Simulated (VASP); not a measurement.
Write the native input for VASP 6.6.1 that does the following.

```
Task                   : single point
Functional             : PBE
Potentials or basis    : VASP PAW PBE potentials, release 64 (Cd, F)
Cutoff                 : 520 eV
k mesh                 : 12 × 12 × 1
Occupations            : gaussian, width 0.01 eV
Spin                   : no spin polarisation
Dipole correction      : yes
Further INCAR settings : ALGO = Normal; EDIFF = 1e-06; NBANDS = 20
```

The structure of CdF2 lies in POSCAR:

```
CdF2
1.0
    3.2841018827      0.0000000000      0.0000000000
   -1.6420509413      2.8441156590      0.0000000000
    0.0000000000      0.0000000000     28.5868290424
Cd F
1 2
Direct
    0.3333333333      0.6666666667      0.3148303013
    0.6666666667      0.3333333333      0.3580238679
    0.6666666667      0.3333333333      0.2716367347
```

The input as run:

INCAR

```
  PREC = Accurate
  ENCUT = 520
  EDIFF = 1E-6
  ISMEAR = 0
  SIGMA = 0.01
  LREAL = F
  LASPH = T
  NELM = 60
  ALGO = Normal
  ISIF = 2
  LWAVE = F
  LCHARG = F
  LDIPOL = T
  IDIPOL = 3
  DIPOL = 0.5 0.5 0.315
  GGA = PE
  NBANDS = 20
```

KPOINTS

```
Automatic mesh
0
Gamma
  12 12 1
```

Potentials or basis: VASP PAW PBE potentials, release 64 (Cd, F).

Command:

```console
$ cat potpaw_PBE.64/Cd/POTCAR potpaw_PBE.64/F/POTCAR > POTCAR
$ mpirun -np 1 vasp_std > vasp.out
```

Results of the run:

* Largest force: 0.472 eV/Å
* Band gap on the k mesh: 3.06 eV (least direct gap 3.49 eV)

Wall time 2.5 min on 1 thread of Intel Xeon 8259CL, on a shared host, peak memory 0.36 GiB.
